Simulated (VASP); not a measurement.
TeRu: single point with PBE+U

Crystal: TeRu.

```xyz
4
Lattice="4.3995 0.0000 0.0000 -2.1997 3.8101 0.0000 0.0000 0.0000 7.2053" Properties=species:S:1:pos:R:3 pbc="T T T"
Ru    2.1997    1.2700    0.0000
Ru    0.0000    2.5400    3.6027
Te    2.1997    1.2700    4.5048
Te    0.0000    2.5400    0.9021
```

| Property | Result |
| --- | --- |
| Program | VASP 6.6.1 |
| Task | single point |
| Functional | PBE |
| Potentials or basis | VASP PAW PBE potentials, release 64 (Ru_pv, Te) |
| Cutoff | 500 eV |
| k mesh | 5 × 5 × 3 |
| Occupations | gaussian, width 0.05 eV |
| Spin | collinear spin, ferromagnetic start |
| Starting moments | [4.0, 4.0, 0.0, 0.0] μB |
| Hubbard terms | Ru d U = 1.0 eV |

- Pressure: -9.8 GPa
- Largest force: 0.095 eV/Å
- Net moment: 1.12 μB per cell
- Site moments: Ru +0.51; Te -0.02 μB
- Valence electrons inside the program's atomic spheres: Ru 12.50; Te 3.32

Forces on the atoms (eV/Å):
```
Ru   0.000  0.000  0.095
Ru   0.000  0.000  0.095
Te   0.000  0.000 -0.095
Te   0.000  0.000 -0.095
```

Stress tensor (GPa, compression positive):
```
-10.12   0.00   0.00
  0.00 -10.12   0.00
  0.00   0.00  -9.00
```

Levels at points of the mesh, in eV from the Fermi level:
Spin up:
```csv
k point,band 18,band 19,band 20,band 21,band 22,band 23,band 24,band 25
"(0.00, 0.00, 0.00)",-1.14,-1.14,1.34,1.34,2.33,2.37,2.74,2.74
```
Spin down:
```tsv
k point	band 15	band 16	band 17	band 18	band 19	band 20	band 21	band 22	band 23	band 24
(0.00, 0.00, 0.00)	-1.25	-1.25	-0.88	-0.88	-0.40	1.60	1.60	2.46	2.81	3.03
```

Eigenvalues of the final occupation matrices:
```csv
site,spin,trace,eigenvalues
site 1 d,1,3.33,0.60 0.60 0.65 0.74 0.74
site 1 d,2,2.84,0.40 0.49 0.49 0.73 0.73
site 2 d,1,3.33,0.60 0.60 0.65 0.74 0.74
site 2 d,2,2.84,0.40 0.49 0.49 0.73 0.73
```

Run time: 2.4 min on 1 thread of Intel(R) Xeon(R) Processor (Emerald Rapids) (shared host), peak memory 0.29 GiB.

Caveat: the cell stands under tension; spin-orbit coupling is left out, which moves the levels of the heavy elements; the U is typed as a test and isn't derived for this compound. The state reached can hang on the start; a lower one may exist.
